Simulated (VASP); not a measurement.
# MgI2 in VASP: a series of runs

MgI2 is run at these levels: PBE+D3(BJ); tasks: single point.

All numbers are computed with VASP 6.6.1; they aren't measurements. Logs are shortened: lines on timing, memory, paths and dates and some standing lists are left out, and cuts for length are marked.

### 1 The cell of the first run

The cell holds a slab with vacuum, 3 atoms: a = 4.131 Å, b = 4.131 Å, c = 24.227 Å, α = 90.00°, β = 90.00°, γ = 120.00°.

### 2 Single point, PBE+D3(BJ)

INCAR

```
SYSTEM = MgI2
  ALGO = Normal
  DIPOL = 0.5 0.5 0.255
  EDIFF = 1E-6
  ENCUT = 520
  GGA = PE
  GGA_COMPAT = .False.
  IDIPOL = 3
  ISIF = 2
  ISMEAR = 0
  IVDW = 12
  LASPH = .True.
  LCHARG = .False.
  LDIPOL = .True.
  LREAL = .False.
  LWAVE = .False.
  NBANDS = 15
  NELM = 120
  NELMDL = -8
  PREC = Accurate
  SIGMA = 0.05
```

KPOINTS

```
k-points
0
Gamma
  9 9 1
  0 0 0
```

POSCAR

```
MgI2
1.0
    4.1311064662      0.0000000000      0.0000000000
   -2.0655532331      3.5776431455      0.0000000000
    0.0000000000      0.0000000000     24.2265088138
I Mg
2 1
Direct
    0.3333333333      0.6666666667      0.1857469450
    0.6666666667      0.3333333333      0.3245723297
    0.0000000000      0.0000000000      0.2551596374
```

Potentials or basis: VASP PAW PBE potentials, release 64 (I, Mg).

The run is started by

```bash
cat potpaw_PBE.64/I/POTCAR potpaw_PBE.64/Mg/POTCAR > POTCAR
mpirun -np 1 vasp_std > vasp.out
```

OUTCAR:

```text
SYSTEM = MgI2
   EDIFF = 1E-6
   ENCUT = 520
   GGA = PE
   ISIF = 2
   ISMEAR = 0
   IVDW = 12
   LASPH = .True.
   LREAL = .False.
   NELM = 120
   NELMDL = -8
   PREC = Accurate
 IVDW          = 12

 ion  position               nearest neighbor table
   1  0.333  0.667  0.186-   3 2.92   3 2.92   3 2.92
   2  0.667  0.333  0.325-   3 2.92   3 2.92   3 2.92
   3  0.000  0.000  0.255-   2 2.92   2 2.92   2 2.92   1 2.92   1 2.92   1 2.92

  LATTYP: Found a hexagonal cell.
 ALAT       =     4.1311064662
 C/A-ratio  =     5.8644116321

  Lattice vectors:

 A1 = (   4.1311064662,   0.0000000000,   0.0000000000)
 A2 = (  -2.0655532331,   3.5776431455,   0.0000000000)
 A3 = (   0.0000000000,   0.0000000000,  24.2265088138)

Analysis of symmetry for initial positions (statically):
=====================================================================
 Subroutine PRICEL returns:
 Original cell was already a primitive cell.

 Routine SETGRP: Setting up the symmetry group for a
 hexagonal supercell.

 Subroutine GETGRP returns: Found 12 space group operations
 (whereof  6 operations were pure point group operations)
 out of a pool of 24 trial point group operations.

The static configuration has the point symmetry C_3v.
 The point group associated with its full space group is D_3d.

Analysis of symmetry for dynamics (positions and initial velocities):
=====================================================================
 Subroutine PRICEL returns:
 Original cell was already a primitive cell.

 Routine SETGRP: Setting up the symmetry group for a
 hexagonal supercell.

 Subroutine GETGRP returns: Found 12 space group operations
 (whereof  6 operations were pure point group operations)
 out of a pool of 24 trial point group operations.

The dynamic configuration has the point symmetry C_3v.
 The point group associated with its full space group is D_3d.

 Subroutine INISYM returns: Found 12 space group operations
 (whereof  6 operations are pure point group operations),
 and found     1 'primitive' translations

----------------------------------------------------------------------------------------

                                     Primitive cell

  volume of cell :     358.0587

  direct lattice vectors                    reciprocal lattice vectors
     4.131106466  0.000000000  0.000000000     0.242065899  0.139756812  0.000000000
    -2.065553233  3.577643146  0.000000000     0.000000000  0.279513624  0.000000000
     0.000000000  0.000000000 24.226508814     0.000000000  0.000000000  0.041277099

  length of vectors
     4.131106466  4.131106466 24.226508814     0.279513624  0.279513624  0.041277099

  position of ions in fractional coordinates (direct lattice)
     0.333333333  0.666666667  0.185746945
     0.666666667  0.333333333  0.324572330
     0.000000000  0.000000000  0.255159637

  ion indices of the primitive-cell ions
   primitive index   ion index
                 1           1
                 2           2
                 3           3

----------------------------------------------------------------------------------------

 KPOINTS: k-points

Automatic generation of k-mesh.
 Grid dimensions read from file:
 generate k-points for:    9    9    1

 Generating k-lattice:

  Cartesian coordinates                     Fractional coordinates (reciprocal lattice)
     0.026896211  0.015528535  0.000000000     0.111111111 -0.000000000  0.000000000
     0.000000000  0.031057069  0.000000000     0.000000000  0.111111111  0.000000000
     0.000000000  0.000000000  0.041277099     0.000000000  0.000000000  1.000000000

  Length of vectors
     0.031057069  0.031057069  0.041277099

  Shift w.r.t. Gamma in fractional coordinates (k-lattice)
     0.000000000  0.000000000  0.000000000

 Subroutine IBZKPT returns following result:
 ===========================================

 Found     12 irreducible k-points:

 Following reciprocal coordinates:
            Coordinates               Weight
  0.000000  0.000000  0.000000      1.000000
  0.111111 -0.000000  0.000000      6.000000
  0.222222  0.000000  0.000000      6.000000
  0.333333 -0.000000  0.000000      6.000000
  0.444444  0.000000  0.000000      6.000000
  0.111111  0.111111  0.000000      6.000000
  0.222222  0.111111  0.000000     12.000000
  0.333333  0.111111  0.000000     12.000000
  0.444444  0.111111  0.000000      6.000000
  0.222222  0.222222  0.000000      6.000000
  0.333333  0.222222  0.000000     12.000000
  0.333333  0.333333  0.000000      2.000000
   k-points           NKPTS =     12   k-points in BZ     NKDIM =     12   number of bands    NBANDS=     15
   number of dos      NEDOS =    301   number of ions     NIONS =      3
   total plane-waves  NPLWV = 184320
   dimension x,y,z NGX =    32 NGY =   32 NGZ =  180
   dimension x,y,z NGXF=    64 NGYF=   64 NGZF=  360
   ions per type =               2   1
   NGX,Y,Z   is equivalent  to a cutoff of  12.88, 12.88, 12.35 a.u.
   NGXF,Y,Z  is equivalent  to a cutoff of  25.76, 25.76, 24.70 a.u.
 SYSTEM =  MgI2
   PREC   = accura    normal or accurate (medium, high low for compatibility)
   ISTART =      0    job   : 0-new  1-cont  2-samecut
   ICHARG =      2    charge: 1-file 2-atom 10-const
   ISPIN  =      1    spin polarized calculation?
   LNONCOLLINEAR =      F non collinear calculations
   LSORBIT =      F    spin-orbit coupling
   LASPH  =      T    aspherical Exc in radial PAW
   ENCUT  =  520.0 eV  38.22 Ry    6.18 a.u.   7.68  7.68 45.05*2*pi/ulx,y,z
   NELM   =    120;   NELMIN=  2; NELMDL= -8     # of ELM steps
   EDIFF  = 0.1E-05   stopping-criterion for ELM
   LREAL  =      F    real-space projection
   EDIFFG = 0.1E-04   stopping-criterion for IOM
   NSW    =      0    number of steps for IOM
   IBRION =     -1    ionic relax: 0-MD 1-quasi-New 2-CG
   NFREE  =      0    steps in history (QN), initial steepest desc. (CG)
   ISIF   =      2    stress and relaxation
   ISYM   =      2    0-nonsym 1-usesym 2-fastsym
   POTIM  = 0.5000    time-step for ionic-motion
   TEBEG  =    0.0;   TEEND  =   0.0 temperature during run
   PSTRESS=    0.0 pullay stress
   NELECT =      16.0000    total number of electrons
   NUPDOWN=      -1.0000    fix difference up-down
   EMIN   =  10.00;   EMAX   =-10.00  energy-range for DOS
   EFERMI =   0.00;   METHOD = LEGACY
   ISMEAR =     0;   SIGMA  =   0.05  broadening in eV -4-tet -1-fermi 0-gaus
   EFERMI_NEDOS =   21; number of points for ismear=-14 and -15
   IALGO  =     38    algorithm
   IMIX   =      4    mixing-type and parameters
     AMIX     =   0.40;   BMIX     =  1.00
     AMIX_MAG =   1.60;   BMIX_MAG =  1.00
  volume/ion in A,a.u.               =     119.35       805.43
  Fermi-wavevector in a.u.,A,eV,Ry     =   0.580938  1.097814  4.591822  0.337489
  Thomas-Fermi vector in A             =   1.625245
   LORBIT       =      0    0 simple, 1 ext, 2 COOP (PROOUT), +10 PAW based schemes
   GGA     = PE    functional components
   LHFCALC =     F    Hartree Fock is set to
   AEXX    =    0.0000 exact exchange contribution
   IVDW    =    12    specifies the selected vdW correction
   LEPSILON=     F    determine dielectric tensor
   LRPA    =     F    only Hartree local field effects (RPA)
 non-spin polarized calculation
 Gauss-broadening in eV      SIGMA  =   0.05
  energy-cutoff  :      520.00
  volume of cell :      358.06
 maximum number of plane-waves:      9709
 NGX is ok and might be reduce to    32

 dipolmoment           0.000000      0.000000     -0.000000 electrons x Angstroem

 number of electron      16.0000001 magnetization

 dipolmoment           0.000000      0.000000      0.000000 electrons x Angstroem

 Free energy of the ion-electron system (eV)
  ---------------------------------------------------
  ext. energy  EPLUGINS =         0.00000000
  ---------------------------------------------------
  free energy    TOTEN  =        -7.72154352 eV

  energy without entropy =       -7.72154352  energy(sigma->0) =       -7.72154352

 E-fermi :  -3.6112     XC(G=0):  -2.7359

 val. band max:       -3.8854693100   @ k =   0.0000   0.0000   0.0000
 cond. band min:      -0.2079368634   @ k =   0.4444   0.0000   0.0000
 fundamental gap:      3.6775324466
 Fermi energy:        -3.6111918745

 k-point     1 :       0.0000    0.0000    0.0000
  band No.  band energies     occupation
      1     -15.8121      2.00000
      2     -15.2886      2.00000
      3      -6.9613      2.00000
      4      -4.6286      2.00000
      5      -4.1577      2.00000
      6      -4.1577      2.00000
      7      -3.8855      2.00000
      8      -3.8855      2.00000
      9       0.1900      0.00000
     10       1.0499      0.00000
     11       2.0700      0.00000
     12       2.1124      0.00000
     13       2.6681      0.00000
     14       2.8660      0.00000
     15       2.8660      0.00000

 k-point     2 :       0.1111   -0.0000    0.0000
  band No.  band energies     occupation
      1     -15.7487      2.00000
      2     -15.2484      2.00000
      3      -6.9025      2.00000
      4      -4.8102      2.00000
      5      -4.4664      2.00000
      6      -4.3097      2.00000
      7      -4.2924      2.00000
      8      -3.9200      2.00000
      9       0.5988      0.00000
     10       1.5152      0.00000
     11       2.0618      0.00000
     12       2.1371      0.00000
     13       2.6325      0.00000
     14       2.9963      0.00000
     15       3.0895      0.00000
[... 149 lines left out ...]
      3      -7.1620      2.00000
      4      -6.5397      2.00000
      5      -6.0133      2.00000
      6      -5.5209      2.00000
      7      -4.8554      2.00000
      8      -4.5475      2.00000
      9       0.4880      0.00000
     10       2.2706      0.00000
     11       2.6914      0.00000
     12       3.1139      0.00000
     13       3.5654      0.00000
     14       4.3616      0.00000
     15       4.5935      0.00000

 k-point    12 :       0.3333    0.3333    0.0000
  band No.  band energies     occupation
      1     -14.9887      2.00000
      2     -14.9887      2.00000
      3      -7.0531      2.00000
      4      -6.3664      2.00000
      5      -6.3664      2.00000
      6      -5.8791      2.00000
      7      -4.7049      2.00000
      8      -4.7049      2.00000
      9       0.5203      0.00000
     10       2.4958      0.00000
     11       2.4958      0.00000
     12       4.1245      0.00000
     13       4.1481      0.00000
     14       4.5219      0.00000
     15       4.5219      0.00000

------------------------ aborting loop because EDIFF is reached ----------------------------------------

 vacuum level on the upper side and lower side of the slab       (xc-potential included)        -0.016        -0.015

 Edisp (eV)   -0.70572

 E8    (eV) :    -0.3337

  FORCE on cell =-STRESS in cart. coord.  units (eV):
  Direction    XX          YY          ZZ          XY          YZ          ZX
  --------------------------------------------------------------------------------------
  -------------------------------------------------------------------------------------
  Total      -0.03462    -0.03462    -0.02965     0.00000     0.00000     0.00000
  in kB      -0.15491    -0.15491    -0.13267     0.00000     0.00000     0.00000
  external pressure =       -0.15 kB  Pullay stress =        0.00 kB

 VOLUME and BASIS-vectors are now :
 -----------------------------------------------------------------------------
  energy-cutoff  :      520.00
  volume of cell :      358.06
      direct lattice vectors                 reciprocal lattice vectors
     4.131106466  0.000000000  0.000000000     0.242065899  0.139756812  0.000000000
    -2.065553233  3.577643146  0.000000000     0.000000000  0.279513624  0.000000000
     0.000000000  0.000000000 24.226508814     0.000000000  0.000000000  0.041277099

 POSITION                                       TOTAL-FORCE (eV/Angst)
 -----------------------------------------------------------------------------------
     -0.00000      2.38510      4.50000         0.000000      0.000000      0.007609
      2.06555      1.19255      7.86325         0.000000      0.000000     -0.007609
      0.00000      0.00000      6.18163        -0.000000      0.000000     -0.000000
 -----------------------------------------------------------------------------------
    total drift:                               -0.000000     -0.000000      0.000003

  FREE ENERGIE OF THE ION-ELECTRON SYSTEM (eV)
  ---------------------------------------------------
  free  energy   TOTEN  =        -8.4272641120 eV

  energy  without entropy=       -8.4272641120  energy(sigma->0) =       -8.42726411

 vacuum level on the upper side and lower side of the slab         2.370         2.371
```

Run time: 2.1 min. Hardware: 1 thread of Intel Xeon (Emerald Rapids), shared host; peak memory 0.46 GiB.

What came out:

```
Free energy                : -8.4273 eV
Largest force              : 0.008 eV/Å
Band gap on the k mesh     : 3.68 eV (least direct gap 4.08 eV)
Dispersion energy per atom : -0.235 eV
```

Forces on the atoms (eV/Å):
```
I    0.000  0.000  0.008
I    0.000  0.000 -0.008
Mg   0.000  0.000  0.000
```

Levels at points of the mesh, in eV from the valence-band top:
```
           k point  band 4  band 5  band 6  band 7  band 8  band 9  band 10  band 11  band 12  band 13
(0.00, 0.00, 0.00)   -0.74   -0.27   -0.27    0.00    0.00    4.08     4.94     5.96     6.00     6.55
```

Caveat: spin-orbit coupling is left out, which moves the levels of the heavy elements.

### 3 Single point, PBE+D3(BJ) (a layer taken out of the bulk)

INCAR

```
PREC = Accurate
ENCUT = 520
EDIFF = 1E-6
ISMEAR = 0
SIGMA = 0.1
LREAL = F
LASPH = T
NELM = 120
ALGO = Normal
ISIF = 2
LWAVE = F
LCHARG = F
LDIPOL = T
IDIPOL = 3
DIPOL = 0.5 0.5 0.500
GGA = PE
IVDW = 12
NBANDS = 15
GGA_COMPAT = F
NELMDL = -8
```

KPOINTS

```
Automatic mesh
0
Gamma
  6 6 1
```

POSCAR

```
MgI2
1.0
    4.1241540514      0.0000000000      0.0000000000
   -2.0620770257      3.5716221776      0.0000000000
    0.0000000000      0.0000000000     32.7072668189
I Mg
2 1
Direct
    0.3333333333      0.6666666667      0.4487325947
    0.6666666667      0.3333333333      0.5512674053
    0.0000000000      0.0000000000      0.5000000000
```

Potentials or basis: VASP PAW PBE potentials, release 64 (I, Mg).

The run is started by

```bash
cat potpaw_PBE.64/I/POTCAR potpaw_PBE.64/Mg/POTCAR > POTCAR
mpirun -np 1 vasp_std > vasp.out
```

Wall time 2.2 min (1 thread of Intel Xeon 8481C, shared host); peak memory 0.54 GiB.

The run converged. Its results:

| Quantity | Value |
| --- | --- |
| Free energy | -8.4256 eV |
| Largest force | 0.029 eV/Å |
| Band gap on the k mesh | 3.63 eV (least direct gap 4.10 eV) |
| Dispersion energy per atom | -0.236 eV |

Forces on the atoms (eV/Å):
```
I    0.000  0.000 -0.029
I    0.000  0.000  0.029
Mg   0.000  0.000  0.000
```

Levels at points of the mesh, in eV from the valence-band top:
| k point | band 6 | band 7 | band 8 | band 9 | band 10 | band 11 |
| --- | --- | --- | --- | --- | --- | --- |
| (0.00, 0.00, 0.00) | -0.28 | 0.00 | 0.00 | 4.10 | 4.94 | 5.93 |
| (0.50, 0.00, 0.00) | -1.19 | -0.77 | -0.48 | 3.63 | 5.45 | 5.59 |

Caveat: the cell differs from its parent crystal (a layer taken out of the bulk); spin-orbit coupling is left out, which moves the levels of the heavy elements.
